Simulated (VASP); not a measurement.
# Ga4As3P (P-43m) in VASP: settings compared

The runs below take Ga4As3P through single point, relaxation of cell and atoms, with r2SCAN, PBE.

Everything below comes from runs of VASP 6.6.1. Logs are shortened: lines on timing, memory, paths and dates and some standing lists are left out, and cuts for length are marked.

### 1 The cell of the first run

The structure is cubic, space group P-43m (No. 215). The conventional cell has a = 5.612 Å, b = 5.612 Å, c = 5.612 Å, α = 90.00°, β = 90.00°, γ = 90.00°. Within 3.2 Å of P (site symmetry -43m) lie 4 Ga at 2.39 Å. Ga (site symmetry 3m) has 1 P at 2.39 Å and 3 As at 2.44 Å within 3.2 Å. Within 3.2 Å of As (site symmetry -42m) lie 4 Ga at 2.44 Å.

### 2 Single point, r2SCAN

File POSCAR:

```
Ga4As3P
1.0
    5.6115157574      0.0000000000      0.0000000000
    0.0000000000      5.6115157574      0.0000000000
    0.0000000000      0.0000000000      5.6115157574
P Ga As
1 4 3
Direct
    0.0000000000      0.0000000000      0.0000000000
    0.7543427964      0.7543427964      0.7543427964
    0.2456572036      0.2456572036      0.7543427964
    0.2456572036      0.7543427964      0.2456572036
    0.7543427964      0.2456572036      0.2456572036
    0.5000000000      0.5000000000      0.0000000000
    0.5000000000      0.0000000000      0.5000000000
    0.0000000000      0.5000000000      0.5000000000
```

File INCAR.step1:

```
ALGO = Normal
EDIFF = 1E-4
ENCUT = 520
GGA = PE
ISMEAR = -1
LASPH = T
LCHARG = F
LREAL = F
LWAVE = T
NBANDS = 46
NELM = 100
PREC = Accurate
SIGMA = 0.02
```

File INCAR.step2:

```
ALGO = Normal
EDIFF = 1E-6
ENCUT = 520
ISIF = 2
ISMEAR = -1
ISTART = 1
LASPH = T
LCHARG = F
LMIXTAU = T
LREAL = F
LWAVE = F
METAGGA = R2SCAN
NBANDS = 46
NELM = 100
PREC = Accurate
SIGMA = 0.02
```

File KPOINTS:

```
k-points
0
Gamma
  4 4 4
```

Potentials or basis: VASP PAW PBE potentials, release 64 (P, Ga_d, As).

Command:

```
$ cat potpaw_PBE.64/P/POTCAR potpaw_PBE.64/Ga_d/POTCAR potpaw_PBE.64/As/POTCAR > POTCAR
$ cp INCAR.step1 INCAR
$ mpirun -np 1 vasp_std > vasp.out
$ cp INCAR.step2 INCAR
$ mpirun -np 1 vasp_std > vasp.out
```

OUTCAR:

```text
EDIFF = 1E-6
   ENCUT = 520
   ISIF = 2
   ISMEAR = -1
   ISTART = 1
   LASPH = T
   LREAL = F
   METAGGA = R2SCAN
   NELM = 100
   PREC = Accurate

 ion  position               nearest neighbor table
   1  0.000  0.000  0.000-   2 2.39   3 2.39   4 2.39   5 2.39
   2  0.754  0.754  0.754-   1 2.39   6 2.44   7 2.44   8 2.44
   3  0.246  0.246  0.754-   1 2.39   6 2.44   7 2.44   8 2.44
   4  0.246  0.754  0.246-   1 2.39   6 2.44   7 2.44   8 2.44
   5  0.754  0.246  0.246-   1 2.39   6 2.44   7 2.44   8 2.44
   6  0.500  0.500  0.000-   2 2.44   3 2.44   4 2.44   5 2.44
   7  0.500  0.000  0.500-   2 2.44   3 2.44   4 2.44   5 2.44
   8  0.000  0.500  0.500-   2 2.44   3 2.44   4 2.44   5 2.44

  LATTYP: Found a simple cubic cell.
 ALAT       =     5.6115157574

  Lattice vectors:

 A1 = (   5.6115157574,   0.0000000000,   0.0000000000)
 A2 = (   0.0000000000,   5.6115157574,   0.0000000000)
 A3 = (   0.0000000000,   0.0000000000,   5.6115157574)

Analysis of symmetry for initial positions (statically):
=====================================================================
 Subroutine PRICEL returns:
 Original cell was already a primitive cell.

 Routine SETGRP: Setting up the symmetry group for a
 simple cubic supercell.

 Subroutine GETGRP returns: Found 24 space group operations
 (whereof 24 operations were pure point group operations)
 out of a pool of 48 trial point group operations.

The static configuration has the point symmetry T_d .

Analysis of symmetry for dynamics (positions and initial velocities):
=====================================================================
 Subroutine PRICEL returns:
 Original cell was already a primitive cell.

 Routine SETGRP: Setting up the symmetry group for a
 simple cubic supercell.

 Subroutine GETGRP returns: Found 24 space group operations
 (whereof 24 operations were pure point group operations)
 out of a pool of 48 trial point group operations.

The dynamic configuration has the point symmetry T_d .

 Subroutine INISYM returns: Found 24 space group operations
 (whereof 24 operations are pure point group operations),
 and found     1 'primitive' translations

----------------------------------------------------------------------------------------

                                     Primitive cell

  volume of cell :     176.7016

  direct lattice vectors                    reciprocal lattice vectors
     5.611515757  0.000000000  0.000000000     0.178204970  0.000000000  0.000000000
     0.000000000  5.611515757  0.000000000     0.000000000  0.178204970  0.000000000
     0.000000000  0.000000000  5.611515757     0.000000000  0.000000000  0.178204970

  length of vectors
     5.611515757  5.611515757  5.611515757     0.178204970  0.178204970  0.178204970

  position of ions in fractional coordinates (direct lattice)
     0.000000000  0.000000000  0.000000000
     0.754342796  0.754342796  0.754342796
     0.245657204  0.245657204  0.754342796
     0.245657204  0.754342796  0.245657204
     0.754342796  0.245657204  0.245657204
     0.500000000  0.500000000  0.000000000
     0.500000000  0.000000000  0.500000000
     0.000000000  0.500000000  0.500000000

  ion indices of the primitive-cell ions
   primitive index   ion index
                 1           1
                 2           2
                 3           3
                 4           4
                 5           5
                 6           6
                 7           7
                 8           8

----------------------------------------------------------------------------------------

 KPOINTS: k-points

Automatic generation of k-mesh.
 Grid dimensions read from file:
 generate k-points for:    4    4    4

 Generating k-lattice:

  Cartesian coordinates                     Fractional coordinates (reciprocal lattice)
     0.044551243  0.000000000  0.000000000     0.250000000  0.000000000  0.000000000
     0.000000000  0.044551243  0.000000000     0.000000000  0.250000000  0.000000000
     0.000000000  0.000000000  0.044551243     0.000000000  0.000000000  0.250000000

  Length of vectors
     0.044551243  0.044551243  0.044551243

  Shift w.r.t. Gamma in fractional coordinates (k-lattice)
     0.000000000  0.000000000  0.000000000

 Subroutine IBZKPT returns following result:
 ===========================================

 Found     10 irreducible k-points:

 Following reciprocal coordinates:
            Coordinates               Weight
  0.000000  0.000000  0.000000      1.000000
  0.250000  0.000000  0.000000      6.000000
  0.500000  0.000000  0.000000      3.000000
  0.250000  0.250000  0.000000     12.000000
  0.500000  0.250000  0.000000     12.000000
  0.500000  0.500000  0.000000      3.000000
  0.250000  0.250000  0.250000      8.000000
  0.500000  0.250000  0.250000     12.000000
  0.500000  0.500000  0.250000      6.000000
  0.500000  0.500000  0.500000      1.000000
[... 82 lines left out ...]
     45       7.9148      0.00000
     46       7.9148      0.00000

 k-point     2 :       0.2500    0.0000    0.0000
  band No.  band energies     occupation
      1     -11.4711      2.00000
      2     -11.4680      2.00000
      3     -11.4583      2.00000
      4     -11.3768      2.00000
      5     -11.3453      2.00000
      6     -11.3453      2.00000
[... 38 lines left out ...]
     45       8.9095      0.00000
     46       8.9095      0.00000

 k-point     3 :       0.5000    0.0000    0.0000
  band No.  band energies     occupation
      1     -11.4629      2.00000
      2     -11.4589      2.00000
      3     -11.4245      2.00000
      4     -11.4220      2.00000
      5     -11.3281      2.00000
      6     -11.3281      2.00000
[... 38 lines left out ...]
     45       9.8744      0.00000
     46       9.8850      0.00000

 k-point     4 :       0.2500    0.2500    0.0000
  band No.  band energies     occupation
      1     -11.4638      2.00000
      2     -11.4592      2.00000
      3     -11.4525      2.00000
      4     -11.3895      2.00000
      5     -11.3446      2.00000
      6     -11.3407      2.00000
[... 38 lines left out ...]
     45       8.8480      0.00000
     46       9.6898      0.00000

 k-point     5 :       0.5000    0.2500    0.0000
  band No.  band energies     occupation
      1     -11.4558      2.00000
      2     -11.4521      2.00000
      3     -11.4254      2.00000
      4     -11.4249      2.00000
      5     -11.3313      2.00000
      6     -11.3303      2.00000
[... 38 lines left out ...]
     45       9.6003      0.00000
     46       9.6647      0.00000

 k-point     6 :       0.5000    0.5000    0.0000
  band No.  band energies     occupation
      1     -11.4387      2.00000
      2     -11.4387      2.00000
      3     -11.4387      2.00000
      4     -11.4333      2.00000
      5     -11.3297      2.00000
      6     -11.3297      2.00000
[... 38 lines left out ...]
     45       9.9702      0.00000
     46       9.9717      0.00000

 k-point     7 :       0.2500    0.2500    0.2500
  band No.  band energies     occupation
      1     -11.4556      2.00000
      2     -11.4556      2.00000
      3     -11.4485      2.00000
      4     -11.4010      2.00000
      5     -11.3405      2.00000
      6     -11.3405      2.00000
[... 38 lines left out ...]
     45       9.0015      0.00000
     46      10.2479      0.00000

 k-point     8 :       0.5000    0.2500    0.2500
  band No.  band energies     occupation
      1     -11.4517      2.00000
      2     -11.4481      2.00000
      3     -11.4292      2.00000
      4     -11.4280      2.00000
      5     -11.3340      2.00000
      6     -11.3306      2.00000
[... 38 lines left out ...]
     45       9.7848      0.00000
     46       9.8463      0.00000

 k-point     9 :       0.5000    0.5000    0.2500
  band No.  band energies     occupation
      1     -11.4406      2.00000
      2     -11.4406      2.00000
      3     -11.4406      2.00000
      4     -11.4342      2.00000
      5     -11.3320      2.00000
      6     -11.3320      2.00000
[... 38 lines left out ...]
     45       9.0535      0.00000
     46       9.3180      0.00000

 k-point    10 :       0.5000    0.5000    0.5000
  band No.  band energies     occupation
      1     -11.4425      2.00000
      2     -11.4425      2.00000
      3     -11.4425      2.00000
      4     -11.4351      2.00000
      5     -11.3341      2.00000
      6     -11.3341      2.00000
[... 38 lines left out ...]
     45       8.8348      0.00000
     46       8.9831      0.00000

------------------------ aborting loop because EDIFF is reached ----------------------------------------

  FORCE on cell =-STRESS in cart. coord.  units (eV):
  Direction    XX          YY          ZZ          XY          YZ          ZX
  --------------------------------------------------------------------------------------
  -------------------------------------------------------------------------------------
  Total        0.1122798      0.1122798      0.1122798      0.0000000      0.0000000      0.0000000
  in kB        1.0180563      1.0180563      1.0180563      0.0000000      0.0000000      0.0000000
  external PRESSURE =       1.0180563 kB  Pullay stress =       0.0000000 kB

 VOLUME and BASIS-vectors are now :
 -----------------------------------------------------------------------------
  energy-cutoff  :      520.00
  volume of cell :      176.70
      direct lattice vectors                 reciprocal lattice vectors
     5.611515757  0.000000000  0.000000000     0.178204970  0.000000000  0.000000000
     0.000000000  5.611515757  0.000000000     0.000000000  0.178204970  0.000000000
     0.000000000  0.000000000  5.611515757     0.000000000  0.000000000  0.178204970

 POSITION                                       TOTAL-FORCE (eV/Angst)
 -----------------------------------------------------------------------------------
      0.00000      0.00000      0.00000        -0.000000      0.000000     -0.000000
      4.23301      4.23301      4.23301         0.000742      0.000742      0.000742
      1.37851      1.37851      4.23301        -0.000742     -0.000742      0.000742
      1.37851      4.23301      1.37851        -0.000742      0.000742     -0.000742
      4.23301      1.37851      1.37851         0.000742     -0.000742     -0.000742
      2.80576      2.80576      0.00000        -0.000000      0.000000     -0.000000
      2.80576      0.00000      2.80576         0.000000     -0.000000     -0.000000
      0.00000      2.80576      2.80576         0.000000     -0.000000     -0.000000
 -----------------------------------------------------------------------------------
    total drift:                                0.000001      0.000001     -0.000000

  FREE ENERGIE OF THE ION-ELECTRON SYSTEM (eV)
  ---------------------------------------------------
  free  energy   TOTEN  =      -102.5703294829 eV

  energy  without entropy=     -102.5703294829  energy(sigma->0) =     -102.57032948
```

Run time: 2.4 min. Hardware: 1 thread of Intel Xeon 6975P-C (Granite Rapids), shared host; peak memory 0.32 GiB.

Results:

```
Free energy            : -102.5703 eV
Pressure               : 0.1 GPa
Band gap on the k mesh : 1.26 eV
```

Levels at points of the mesh, in eV from the valence-band top:
```tsv
k point	band 34	band 35	band 36	band 37	band 38	band 39
(0.00, 0.00, 0.00)	0.00	0.00	0.00	1.26	1.66	1.66
(0.50, 0.00, 0.00)	-1.88	-1.61	-1.61	2.20	2.40	3.70
(0.50, 0.50, 0.00)	-1.41	-1.20	-1.05	2.97	3.12	3.30
(0.50, 0.50, 0.50)	-1.09	-0.97	-0.97	1.48	1.48	1.48
```

Caveat: the PAW data sets were made with another functional, which shifts forces and pressure a little. A k mesh can miss the band edges.

### 3 Single point, r2SCAN

POSCAR is that of step 2.

File INCAR.step1:

```
SYSTEM = Ga4As3P
ALGO     = Normal         ! electronic algorithm
EDIFF    = 1E-4           ! SCF threshold, eV
ENCUT    = 520            ! plane-wave cutoff, eV
GGA      = PE             ! functional
ISMEAR   = 0              ! smearing method
LASPH    = .TRUE.         ! aspherical terms in the spheres
LCHARG   = .FALSE.        ! write CHGCAR
LREAL    = .FALSE.        ! projectors in reciprocal space
LWAVE    = .TRUE.         ! write WAVECAR
NBANDS   = 46             ! bands
NELM     = 100            ! most SCF steps
PREC     = Accurate       ! precision mode
SIGMA    = 0.01           ! smearing width, eV
```

File INCAR.step2:

```
SYSTEM = Ga4As3P
ALGO     = Normal         ! electronic algorithm
EDIFF    = 1E-6           ! SCF threshold, eV
ENCUT    = 520            ! plane-wave cutoff, eV
ISIF     = 2              ! what is computed and relaxed
ISMEAR   = 0              ! smearing method
ISTART   = 1            
LASPH    = .TRUE.         ! aspherical terms in the spheres
LCHARG   = .TRUE.         ! write CHGCAR
LELF     = .TRUE.         ! ELF
LMIXTAU  = .TRUE.       
LREAL    = .FALSE.        ! projectors in reciprocal space
LVHAR    = .TRUE.       
LWAVE    = .FALSE.        ! write WAVECAR
METAGGA  = R2SCAN         ! meta-GGA
NBANDS   = 46             ! bands
NELM     = 100            ! most SCF steps
PREC     = Accurate       ! precision mode
SIGMA    = 0.01           ! smearing width, eV
```

File KPOINTS:

```
k-points
0
G
  4 4 4
  0 0 0
```

Potentials or basis: VASP PAW PBE potentials, release 64 (P, Ga_d, As).

Command:

```
$ cat potpaw_PBE.64/P/POTCAR potpaw_PBE.64/Ga_d/POTCAR potpaw_PBE.64/As/POTCAR > POTCAR
$ cp INCAR.step1 INCAR
$ mpirun -np 1 vasp_std > vasp.out
$ cp INCAR.step2 INCAR
$ mpirun -np 1 vasp_std > vasp.out
```

It took 2.9 min on 1 thread of Intel Xeon 6975P-C (Granite Rapids), shared host; peak memory 0.32 GiB.

The run converged. Its results:

```yaml
Free_energy: -102.5703 eV
Pressure: 0.1 GPa
Band_gap_on_the_k_mesh: 1.26 eV
```

Levels at points of the mesh, in eV from the valence-band top:
```csv
k point,band 34,band 35,band 36,band 37,band 38,band 39
"(0.00, 0.00, 0.00)",0.00,0.00,0.00,1.26,1.66,1.66
"(0.50, 0.00, 0.00)",-1.88,-1.61,-1.61,2.20,2.40,3.70
"(0.50, 0.50, 0.00)",-1.41,-1.20,-1.05,2.97,3.12,3.30
"(0.50, 0.50, 0.50)",-1.09,-0.97,-0.97,1.48,1.48,1.48
```

Caveat: the PAW data sets were made with another functional, which shifts forces and pressure a little.

### 4 Relaxation of cell and atoms, PBE

This run uses another cell than the first one, of 19.89 Å³/atom.

File INCAR:

```
PREC     = Accurate       # precision mode
ENCUT    = 600            # plane-wave cutoff, eV
EDIFF    = 1E-6           # SCF threshold, eV
ISMEAR   = -1             # smearing method
SIGMA    = 0.02           # smearing width, eV
LREAL    = F              # projectors in reciprocal space
LASPH    = T              # aspherical terms in the spheres
NELM     = 80             # most SCF steps
ALGO     = Normal         # electronic algorithm
ISIF     = 3              # what is computed and relaxed
LWAVE    = F              # write WAVECAR
LCHARG   = F              # write CHGCAR
GGA      = PE             # functional
IBRION   = 2              # ionic algorithm
NSW      = 80             # ionic steps
EDIFFG   = -0.005         # ionic threshold
```

File KPOINTS:

```
regular mesh
0
Gamma
  4 4 4
```

File POSCAR:

```
Ga4As3P
1.0
    5.4189518916      0.0000000000      0.0000000000
    0.0000000000      5.4189518916      0.0000000000
    0.0000000000      0.0000000000      5.4189518916
P Ga As
1 4 3
Direct
    0.0000000000      0.0000000000      0.0000000000
    0.7500000000      0.7500000000      0.7500000000
    0.2500000000      0.2500000000      0.7500000000
    0.2500000000      0.7500000000      0.2500000000
    0.7500000000      0.2500000000      0.2500000000
    0.5000000000      0.5000000000      0.0000000000
    0.5000000000      0.0000000000      0.5000000000
    0.0000000000      0.5000000000      0.5000000000
```

Command:

```
$ cat potpaw_PBE.64/P/POTCAR potpaw_PBE.64/Ga_d/POTCAR potpaw_PBE.64/As/POTCAR > POTCAR
$ mpirun -np 1 vasp_std > vasp.out
```

It took 7.1 min on 1 thread of Intel Xeon 6975P-C (Granite Rapids), shared host; peak memory 0.37 GiB.

The run converged. Its results:

- Free energy: -33.8763 eV
- Relaxed volume: 23.00 Å³/atom
- Relaxed cell: a = 5.687 Å, b = 5.687 Å, c = 5.687 Å, α = 90.00°, β = 90.00°, γ = 90.00°
- Space group after relaxing (to 0.1 Å): P-43m (No. 215)
- Energy gained by relaxing: 119.7 meV/atom
- Ionic steps: 14
- Pressure after relaxing: 0.0 GPa
- Band gap on the k mesh: 0.47 eV

Step by step:
```
step  energy change (eV)  largest force (eV/Å)  pressure (GPa)  volume (Å³)
   1              0.0000                0.7995           13.20       159.13
   2             -0.7218                0.0521           -4.28       199.93
   3             -0.9478                0.2468           -0.21       184.44
   4             -0.9475                0.2549            0.13       183.91
   5             -0.9554                0.1193            0.12       183.59
   6             -0.9573                0.0239            0.28       183.38
   7             -0.9574                0.0135            0.20       183.35
   8             -0.9574                0.0061            0.24       183.34
   9             -0.9575                0.0027           -0.10       184.30
  10             -0.9577                0.0019            0.11       183.84
  11             -0.9577                0.0021           -0.14       184.08
  12             -0.9577                0.0026            0.04       183.94
  13             -0.9577                0.0012           -0.04       183.99
  14             -0.9577                0.0016           -0.02       183.96
```

Final structure:
```
CELL_PARAMETERS angstrom
5.68736 0.00000 0.00000
0.00000 5.68736 0.00000
0.00000 0.00000 5.68736
ATOMIC_POSITIONS crystal
P 0.00000 0.00000 0.00000
Ga 0.75470 0.75470 0.75470
Ga 0.24530 0.24530 0.75470
Ga 0.24530 0.75470 0.24530
Ga 0.75470 0.24530 0.24530
As 0.50000 0.50000 0.00000
As 0.50000 0.00000 0.50000
As 0.00000 0.50000 0.50000
```

Levels at points of the mesh, in eV from the valence-band top:
| k point | band 33 | band 34 | band 35 | band 36 | band 37 | band 38 | band 39 | band 40 |
| --- | --- | --- | --- | --- | --- | --- | --- | --- |
| (0.00, 0.00, 0.00) | -2.48 | 0.00 | 0.00 | 0.00 | 0.47 | 1.45 | 1.45 | 1.69 |
| (0.50, 0.00, 0.00) | -1.73 | -1.73 | -1.46 | -1.46 | 1.93 | 2.14 | 3.21 | 3.23 |
| (0.50, 0.50, 0.00) | -1.30 | -1.30 | -1.09 | -0.94 | 2.51 | 2.68 | 2.84 | 2.84 |
| (0.50, 0.50, 0.50) | -0.99 | -0.99 | -0.87 | -0.87 | 1.01 | 1.01 | 1.01 | 1.04 |

Caveat: the volume moved by over 15 % at a fixed basis, so the end points are rough; semilocal functionals underestimate gaps, and a narrow one can read as zero.

### 5 Overview

```tsv
task	level	cell	cutoff (eV)	smearing	gap on the mesh (eV)	pressure (GPa)
single point	r2SCAN	a = 5.612 Å, 8 atoms, atomic positions A	520	fermi-dirac 0.02 eV	1.26	0.1
single point	r2SCAN	a = 5.612 Å, 8 atoms, atomic positions A	520	gaussian 0.01 eV	1.26	0.1
relaxation of cell and atoms	PBE	relaxed from a = 5.419 Å, 8 atoms, atomic positions B	600	fermi-dirac 0.02 eV	0.47	0.0
```

Alike in all rows: potentials or basis VASP PAW PBE potentials, release 64 (P, Ga_d, As); no spin polarisation; k mesh 4 × 4 × 4.

Caveats: the PAW data sets were made with another functional, which shifts forces and pressure a little (at least some runs); the volume moved by over 15 % at a fixed basis, so the end points are rough (at least some runs); semilocal functionals underestimate gaps, and a narrow one can read as zero (at least some runs).

Total energies depend on the potentials used, so only differences within one code and one set of settings carry meaning.
